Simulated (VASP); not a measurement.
Here is a VASP 6.6.1 calculation.

File INCAR:

```
SYSTEM = ZnS
  PREC = Accurate
  ENCUT = 500
  EDIFF = 1E-6
  ISMEAR = 0
  SIGMA = 0.05
  LREAL = .False.
  LASPH = .True.
  NELM = 120
  ALGO = Normal
  ISIF = 2
  LWAVE = .False.
  LCHARG = .False.
  GGA = RP
  NBANDS = 26
  GGA_COMPAT = .False.
```

KPOINTS

```
regular mesh
0
Gamma
  8 8 4
  0 0 0
```

File POSCAR:

```
ZnS
1.0
    3.8068506044      0.0000000000      0.0000000000
   -1.9034253022      3.2968293318      0.0000000000
    0.0000000000      0.0000000000      6.2475893789
Zn S
2 2
Direct
    0.3333333333      0.6666666667      0.0054009070
    0.6666666667      0.3333333333      0.5054009070
    0.3333333333      0.6666666667      0.3795990930
    0.6666666667      0.3333333333      0.8795990930
```

Potentials or basis: VASP PAW PBE potentials, release 64 (Zn, S).

The run is started by

```bash
$ cat potpaw_PBE.64/Zn/POTCAR potpaw_PBE.64/S/POTCAR > POTCAR
$ mpirun -np 1 vasp_std > vasp.out
```

(1) Estimate the pressure.

(2) Estimate the band gap on the k mesh.

Answers

(1) 4.9 GPa.

(2) 2.38 eV.

Caveat: the cell stands under pressure; the PAW data sets were made with another functional, which shifts forces and pressure a little.

Run time: the RPBE single point behind this (4 atoms in its input) needed 93 s (wall time) on one MPI rank of Intel Xeon 8259CL. The host was shared, so the time is rough.
